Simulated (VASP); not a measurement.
# Cs7CrSn8I24 (a cell with a defect) in VASP: single point with PBEsol

Aim: the single point of Cs7CrSn8I24 (a cell with a defect) with PBEsol.

Program: VASP 6.6.1. These are calculated values, not measurements. Logs are shortened: lines on timing, memory, paths and dates and some standing lists are left out, and cuts for length are marked.

**1. The cell of the first run**

The cell holds a defect, 40 atoms: a = 12.314 Å, b = 12.314 Å, c = 12.314 Å, α = 90.00°, β = 90.00°, γ = 90.00°.

**2. Single point, PBEsol, collinear spin, ferromagnetic start**

INCAR

```
SYSTEM = Cs7CrSn8I24
PREC = Accurate
ENCUT = 520
EDIFF = 1E-6
ISMEAR = -1
SIGMA = 0.05
LREAL = Auto
LASPH = .TRUE.
NELM = 150
ALGO = Normal
ISIF = 2
LWAVE = .FALSE.
LCHARG = .FALSE.
ISPIN = 2
MAGMOM = 0 0 0 0 0 0 0 4 0 0 0 0 0 0 0 0 0 0 0 0 0 0 0 0 0 0 0 0 0 0 0 0 0 0 0 0 0 0 0 0
LORBIT = 11
LMAXMIX = 4
GGA = PS
NELECT = 354.0
ISYM = 0
NBANDS = 208
LUSENCCL = .FALSE.
```

KPOINTS

```
Automatic mesh
0
Gamma
  1 1 1
  0.25 0.25 0.25
```

POSCAR

```
Cs7CrSn8I24
1.0
   12.3144620000      0.0000000000      0.0000000000
    0.0000000000     12.3144620000      0.0000000000
    0.0000000000      0.0000000000     12.3144620000
Cs Cr Sn I
7 1 8 24
Direct
    0.9992580000      0.0004020000      0.0232470000
    0.9728130000      0.9990420000      0.4945720000
    0.9756000000      0.4984870000      0.9824760000
    0.9285280000      0.4986350000      0.4965550000
    0.5604930000      0.0005960000      0.0038180000
    0.5269500000      0.9999030000      0.5429150000
    0.5363080000      0.5057470000      0.0059970000
    0.2934870000      0.5003180000      0.5000630000
    0.2561720000      0.2433910000      0.2417360000
    0.2561740000      0.2467260000      0.7519790000
    0.2573950000      0.7534910000      0.2459780000
    0.2554010000      0.7574970000      0.7559050000
    0.7541840000      0.2504630000      0.2503660000
    0.7567570000      0.2498110000      0.7491700000
    0.7553290000      0.7496230000      0.2502120000
    0.7569290000      0.7486440000      0.7486520000
    0.2157410000      0.2632620000      0.9979180000
    0.2904390000      0.2825090000      0.4986810000
    0.2169710000      0.7329190000      0.0003490000
    0.2946360000      0.7181110000      0.5005650000
    0.7802060000      0.2457620000      0.9996100000
    0.7344230000      0.2409440000      0.5003680000
    0.7810360000      0.7533250000      0.9994000000
    0.7335580000      0.7570120000      0.5002420000
    0.0048010000      0.2585680000      0.2763360000
    0.0059450000      0.2755360000      0.7221960000
    0.0056260000      0.7407540000      0.2782310000
    0.0065520000      0.7240090000      0.7217150000
    0.5034110000      0.2392260000      0.2123490000
    0.5038730000      0.2229810000      0.7791070000
    0.5041260000      0.7608470000      0.2127900000
    0.5033340000      0.7770510000      0.7817840000
    0.2372470000      0.9996350000      0.2711360000
    0.2296070000      0.0012530000      0.7160550000
    0.2725350000      0.4995630000      0.2829260000
    0.2905270000      0.5006460000      0.7181030000
    0.7664410000      0.9998760000      0.2487970000
    0.7788980000      0.9992390000      0.7536250000
    0.7513340000      0.5001510000      0.2368770000
    0.7372080000      0.4997240000      0.7576640000
```

Potentials or basis: VASP PAW PBE potentials, release 64 (Cs_sv, Cr_pv, Sn_d, I).

Command:

```console
cat potpaw_PBE.64/Cs_sv/POTCAR potpaw_PBE.64/Cr_pv/POTCAR potpaw_PBE.64/Sn_d/POTCAR potpaw_PBE.64/I/POTCAR > POTCAR
mpirun -np 1 vasp_std > vasp.out
```

OUTCAR:

```text
SYSTEM = Cs7CrSn8I24
   PREC = Accurate
   ENCUT = 520
   EDIFF = 1E-6
   ISMEAR = -1
   LREAL = Auto
   LASPH = .TRUE.
   NELM = 150
   ISIF = 2
   ISPIN = 2
   LORBIT = 11
   GGA = PS
   NELECT = 354.0
   ISYM = 0

 ion  position               nearest neighbor table
   1  0.999  0.000  0.023-
   2  0.973  0.999  0.495-
   3  0.976  0.498  0.982-
   4  0.929  0.499  0.497-
   5  0.560  0.001  0.004-
   6  0.527  1.000  0.543-
   7  0.536  0.506  0.006-
   8  0.293  0.500  0.500-  20 2.68  18 2.68  36 2.69  35 2.69
   9  0.256  0.243  0.242-  33 3.03  17 3.05  29 3.07  25 3.13  35 3.20  18 3.23
  10  0.256  0.247  0.752-  34 3.07  17 3.08  30 3.08  26 3.12  18 3.18  36 3.18
  11  0.257  0.753  0.246-  33 3.06  31 3.07  19 3.08  27 3.13  35 3.17  20 3.20
  12  0.255  0.757  0.756-  34 3.06  19 3.06  32 3.08  28 3.12  20 3.22  36 3.23
  13  0.754  0.250  0.250-  39 3.08  37 3.09  22 3.09  25 3.10  21 3.11  29 3.13
  14  0.757  0.250  0.749-  22 3.08  40 3.09  21 3.10  38 3.10  26 3.10  30 3.15
  15  0.755  0.750  0.250-  39 3.08  37 3.08  24 3.09  27 3.10  23 3.11  31 3.13
  16  0.757  0.749  0.749-  24 3.07  40 3.08  38 3.10  23 3.10  28 3.11  32 3.17
  17  0.216  0.263  0.998-   9 3.05  10 3.08
  18  0.290  0.283  0.499-   8 2.68  10 3.18   9 3.23
  19  0.217  0.733  0.000-  12 3.06  11 3.08
  20  0.295  0.718  0.501-   8 2.68  11 3.20  12 3.22
  21  0.780  0.246  1.000-  14 3.10  13 3.11
  22  0.734  0.241  0.500-  14 3.08  13 3.09
  23  0.781  0.753  0.999-  16 3.10  15 3.11
  24  0.734  0.757  0.500-  16 3.07  15 3.09
  25  0.005  0.259  0.276-  13 3.10   9 3.13
  26  0.006  0.276  0.722-  14 3.10  10 3.12
  27  0.006  0.741  0.278-  15 3.10  11 3.13
  28  0.007  0.724  0.722-  16 3.11  12 3.12
  29  0.503  0.239  0.212-   9 3.07  13 3.13
  30  0.504  0.223  0.779-  10 3.08  14 3.15
  31  0.504  0.761  0.213-  11 3.07  15 3.13
  32  0.503  0.777  0.782-  12 3.08  16 3.17
  33  0.237  1.000  0.271-   9 3.03  11 3.06
  34  0.230  0.001  0.716-  12 3.06  10 3.07
  35  0.273  0.500  0.283-   8 2.69  11 3.17   9 3.20
  36  0.291  0.501  0.718-   8 2.69  10 3.18  12 3.23
  37  0.766  1.000  0.249-  15 3.08  13 3.09
  38  0.779  0.999  0.754-  14 3.10  16 3.10
  39  0.751  0.500  0.237-  15 3.08  13 3.08
  40  0.737  0.500  0.758-  16 3.08  14 3.09

IMPORTANT INFORMATION: All symmetrisations will be switched off!
NOSYMM: (Re-)initialisation of all symmetry stuff for point group C_1.

----------------------------------------------------------------------------------------

                                     Primitive cell

  volume of cell :    1867.4386

  direct lattice vectors                    reciprocal lattice vectors
    12.314462000  0.000000000  0.000000000     0.081205334  0.000000000  0.000000000
     0.000000000 12.314462000  0.000000000     0.000000000  0.081205334  0.000000000
     0.000000000  0.000000000 12.314462000     0.000000000  0.000000000  0.081205334

  length of vectors
    12.314462000 12.314462000 12.314462000     0.081205334  0.081205334  0.081205334

  position of ions in fractional coordinates (direct lattice)
     0.999258000  0.000402000  0.023247000
     0.972813000  0.999042000  0.494572000
     0.975600000  0.498487000  0.982476000
     0.928528000  0.498635000  0.496555000
     0.560493000  0.000596000  0.003818000
     0.526950000  0.999903000  0.542915000
[... 32 lines left out ...]
     0.751334000  0.500151000  0.236877000
     0.737208000  0.499724000  0.757664000

  ion indices of the primitive-cell ions
   primitive index   ion index
                 1           1
                 2           2
                 3           3
                 4           4
                 5           5
                 6           6
[... 32 lines left out ...]
                39          39
                40          40

----------------------------------------------------------------------------------------

 KPOINTS: Automatic mesh

Automatic generation of k-mesh.
 Grid dimensions read from file:
 generate k-points for:    1    1    1

 Generating k-lattice:

  Cartesian coordinates                     Fractional coordinates (reciprocal lattice)
     0.081205334  0.000000000  0.000000000     1.000000000  0.000000000  0.000000000
     0.000000000  0.081205334  0.000000000     0.000000000  1.000000000  0.000000000
     0.000000000  0.000000000  0.081205334     0.000000000  0.000000000  1.000000000

  Length of vectors
     0.081205334  0.081205334  0.081205334

  Shift w.r.t. Gamma in fractional coordinates (k-lattice)
     0.250000000  0.250000000  0.250000000

 Subroutine IBZKPT returns following result:
 ===========================================

 Found      4 irreducible k-points:

 Following reciprocal coordinates:
            Coordinates               Weight
  0.250000  0.250000  0.250000      2.000000
 -0.250000  0.250000  0.250000      2.000000
 -0.250000 -0.250000  0.250000      2.000000
  0.250000 -0.250000  0.250000      2.000000
   k-points           NKPTS =      4   k-points in BZ     NKDIM =      4   number of bands    NBANDS=    208
   number of dos      NEDOS =    301   number of ions     NIONS =     40
   total plane-waves  NPLWV = 884736
   dimension x,y,z NGX =    96 NGY =   96 NGZ =   96
   dimension x,y,z NGXF=   192 NGYF=  192 NGZF=  192
   ions per type =               7   1   8  24
   NGX,Y,Z   is equivalent  to a cutoff of  12.96, 12.96, 12.96 a.u.
   NGXF,Y,Z  is equivalent  to a cutoff of  25.92, 25.92, 25.92 a.u.
 SYSTEM =  Cs7CrSn8I24
   PREC   = accura    normal or accurate (medium, high low for compatibility)
   ISTART =      0    job   : 0-new  1-cont  2-samecut
   ICHARG =      2    charge: 1-file 2-atom 10-const
   ISPIN  =      2    spin polarized calculation?
   LNONCOLLINEAR =      F non collinear calculations
   LSORBIT =      F    spin-orbit coupling
   LASPH  =      T    aspherical Exc in radial PAW
   ENCUT  =  520.0 eV  38.22 Ry    6.18 a.u.  22.90 22.90 22.90*2*pi/ulx,y,z
   NELM   =    150;   NELMIN=  2; NELMDL= -5     # of ELM steps
   EDIFF  = 0.1E-05   stopping-criterion for ELM
   LREAL  =      T    real-space projection
   EDIFFG = 0.1E-04   stopping-criterion for IOM
   NSW    =      0    number of steps for IOM
   IBRION =     -1    ionic relax: 0-MD 1-quasi-New 2-CG
   NFREE  =      0    steps in history (QN), initial steepest desc. (CG)
   ISIF   =      2    stress and relaxation
   ISYM   =      0    0-nonsym 1-usesym 2-fastsym
   POTIM  = 0.5000    time-step for ionic-motion
   TEBEG  =    0.0;   TEEND  =   0.0 temperature during run
   PSTRESS=    0.0 pullay stress
   NELECT =     354.0000    total number of electrons
   NUPDOWN=      -1.0000    fix difference up-down
   EMIN   =  10.00;   EMAX   =-10.00  energy-range for DOS
   EFERMI =   0.00;   METHOD = LEGACY
   ISMEAR =    -1;   SIGMA  =   0.05  broadening in eV -4-tet -1-fermi 0-gaus
   EFERMI_NEDOS =   21; number of points for ismear=-14 and -15
   IALGO  =     38    algorithm
   IMIX   =      4    mixing-type and parameters
     AMIX     =   0.40;   BMIX     =  1.00
     AMIX_MAG =   1.60;   BMIX_MAG =  1.00
  volume/ion in A,a.u.               =      46.69       315.05
  Fermi-wavevector in a.u.,A,eV,Ry     =   0.940431  1.777158 12.033146  0.884411
  Thomas-Fermi vector in A             =   2.067843
   LORBIT       =     11    0 simple, 1 ext, 2 COOP (PROOUT), +10 PAW based schemes
   GGA     = PS    functional components
   LHFCALC =     F    Hartree Fock is set to
   AEXX    =    0.0000 exact exchange contribution
   IVDW    =     0    specifies the selected vdW correction
   LEPSILON=     F    determine dielectric tensor
   LRPA    =     F    only Hartree local field effects (RPA)
 spin polarized calculation
  energy-cutoff  :      520.00
  volume of cell :     1867.44
 maximum number of plane-waves:     50327
 NGX is ok and might be reduce to    96

 number of electron     354.0000001 magnetization       4.0000050

 Free energy of the ion-electron system (eV)
  ---------------------------------------------------
  ext. energy  EPLUGINS =         0.00000000
  ---------------------------------------------------
  free energy    TOTEN  =      -129.15174123 eV

  energy without entropy =     -129.15172833  energy(sigma->0) =     -129.15173478

 E-fermi :   2.3528     XC(G=0):  -7.6689

 val. band max:        1.7684320562   @ k =  -0.2500  -0.2500   0.2500
 cond. band min:       2.9278554126   @ k =   0.2500  -0.2500   0.2500
 fundamental gap:      1.1594233564
 Fermi energy:         2.3527582053

 spin component 1

 k-point     1 :       0.2500    0.2500    0.2500
  band No.  band energies     occupation
      1     -41.7860      1.00000
      2     -41.7854      1.00000
      3     -41.5669      1.00000
      4     -19.2986      1.00000
      5     -19.2849      1.00000
      6     -19.2847      1.00000
[... 757 lines left out ...]
    188       4.3392      0.00000
    189       4.4054      0.00000
 Fermi energy:         2.3527582053

 spin component 2

 k-point     1 :       0.2500    0.2500    0.2500
  band No.  band energies     occupation
      1     -38.4058      1.00000
      2     -38.3972      1.00000
      3     -37.6052      1.00000
      4     -19.2961      1.00000
      5     -19.2824      1.00000
      6     -19.2822      1.00000
[... 757 lines left out ...]
    188       4.4764      0.00000
    189       4.4849      0.00000
 [bands above 189 left out]

------------------------ aborting loop because EDIFF is reached ----------------------------------------

  FORCE on cell =-STRESS in cart. coord.  units (eV):
  Direction    XX          YY          ZZ          XY          YZ          ZX
  --------------------------------------------------------------------------------------
  -------------------------------------------------------------------------------------
  Total      -11.5719959    -10.2198131    -10.9286614      0.0912611     -0.0431309      0.4058836
  in kB       -9.9282459     -8.7681346     -9.3762942      0.0782979     -0.0370044      0.3482297
  external PRESSURE =      -9.3575582 kB  Pullay stress =       0.0000000 kB

 VOLUME and BASIS-vectors are now :
 -----------------------------------------------------------------------------
  energy-cutoff  :      520.00
  volume of cell :     1867.44
      direct lattice vectors                 reciprocal lattice vectors
    12.314462000  0.000000000  0.000000000     0.081205334  0.000000000  0.000000000
     0.000000000 12.314462000  0.000000000     0.000000000  0.081205334  0.000000000
     0.000000000  0.000000000 12.314462000     0.000000000  0.000000000  0.081205334

 POSITION                                       TOTAL-FORCE (eV/Angst)
 -----------------------------------------------------------------------------------
     12.30532      0.00495      0.28627         0.001032     -0.000462      0.004315
     11.97967     12.30266      6.09039         0.003160      0.002376      0.006170
     12.01399      6.13860     12.09866         0.005344      0.003493      0.002850
     11.43432      6.14042      6.11481        -0.002548      0.005269      0.007464
      6.90217      0.00734      0.04702        -0.000056      0.000627      0.004416
      6.48911     12.31327      6.68571        -0.001001     -0.002368     -0.016148
[... 32 lines left out ...]
      9.25227      6.15909      2.91701         0.004481     -0.009305      0.006813
      9.07832      6.15383      9.33022         0.006312     -0.015730     -0.001468
 -----------------------------------------------------------------------------------
    total drift:                               -0.004226     -0.015781      0.024985

  FREE ENERGIE OF THE ION-ELECTRON SYSTEM (eV)
  ---------------------------------------------------
  free  energy   TOTEN  =      -129.1517412312 eV

  energy  without entropy=     -129.1517283328  energy(sigma->0) =     -129.15173478

 total charge

# of ion       s       p       d       tot
------------------------------------------
    1        1.841   4.694   0.015   6.550
    2        1.841   4.693   0.017   6.552
    3        1.842   4.693   0.018   6.552
    4        1.842   4.690   0.022   6.555
    5        1.843   4.692   0.022   6.556
    6        1.841   4.693   0.018   6.552
[... 32 lines left out ...]
   39        1.509   2.769   0.013   4.292
   40        1.509   2.767   0.013   4.289
--------------------------------------------------
tot         60.448 110.573  84.502 255.523

 magnetization (x)

# of ion       s       p       d       tot
------------------------------------------
    1        0.000  -0.000  -0.000  -0.000
    2        0.000   0.000   0.000   0.000
    3        0.000   0.000   0.000   0.000
    4        0.000   0.001   0.000   0.001
    5        0.000   0.000   0.000   0.000
    6        0.000  -0.000   0.000   0.000
[... 32 lines left out ...]
   39        0.000   0.000   0.000   0.000
   40        0.000   0.000   0.000   0.000
--------------------------------------------------
tot          0.053  -0.077   3.573   3.549
```

Wall time 6.5 min (1 × NVIDIA H100 80GB with 1 thread of AMD EPYC 7R13 (Zen 3), shared host); peak memory 3.5 GiB.

Results:

| Item | Value |
| --- | --- |
| Free energy | -129.1517 eV |
| Largest force | 0.073 eV/Å |
| Net moment | 4.00 μB per cell |
| Site moments | Cs -0.00, +0.00 (each value once); Cr +3.64; Sn +0.01, +0.00 (each value once); I -0.00, -0.03, +0.00 (each value once) μB |
| Valence electrons inside the program's atomic spheres | Cs 6.55, 6.56 (each value once); Cr 10.52; Sn 12.03, 12.02, 12.04 (each value once); I 4.28, 4.29 (each value once) |

Forces on the atoms (eV/Å):
```
Cs   0.001  0.000  0.004
Cs   0.003  0.002  0.006
Cs   0.005  0.003  0.003
Cs  -0.003  0.005  0.007
Cs   0.000  0.001  0.004
Cs  -0.001 -0.002 -0.016
Cs  -0.001 -0.007 -0.007
Cr  -0.001 -0.007 -0.009
Sn   0.013  0.029  0.038
Sn  -0.001 -0.022  0.027
Sn  -0.017  0.030 -0.020
Sn   0.008 -0.062 -0.038
Sn   0.006 -0.007 -0.007
Sn  -0.011  0.010  0.003
Sn  -0.004 -0.007  0.001
Sn  -0.006  0.009  0.011
I    0.003  0.002  0.002
I    0.007 -0.010 -0.006
I   -0.002  0.005  0.000
I   -0.004  0.009 -0.002
I    0.001 -0.003  0.008
I   -0.001  0.006 -0.016
I    0.002  0.002  0.010
I    0.002  0.001 -0.019
I    0.008  0.006 -0.003
I    0.005  0.000 -0.007
I    0.008 -0.002  0.002
I   -0.026  0.005 -0.004
I   -0.015  0.002  0.000
I    0.003  0.005  0.011
I   -0.008  0.002  0.005
I    0.027 -0.004  0.001
I    0.007 -0.013 -0.004
I    0.000 -0.012 -0.001
I   -0.001  0.008 -0.004
I   -0.005  0.024  0.014
I   -0.013  0.004  0.001
I    0.000  0.011 -0.002
I    0.004 -0.009  0.007
I    0.006 -0.016 -0.001
```

Caveat: the cell carries a net charge on a neutralising background, which shifts energy and pressure; the cell is charged against a uniform background, so pressure and absolute levels hang on convention; the PAW data sets were made with another functional, which shifts forces and pressure a little; spin-orbit coupling is left out, which moves the levels of the heavy elements.
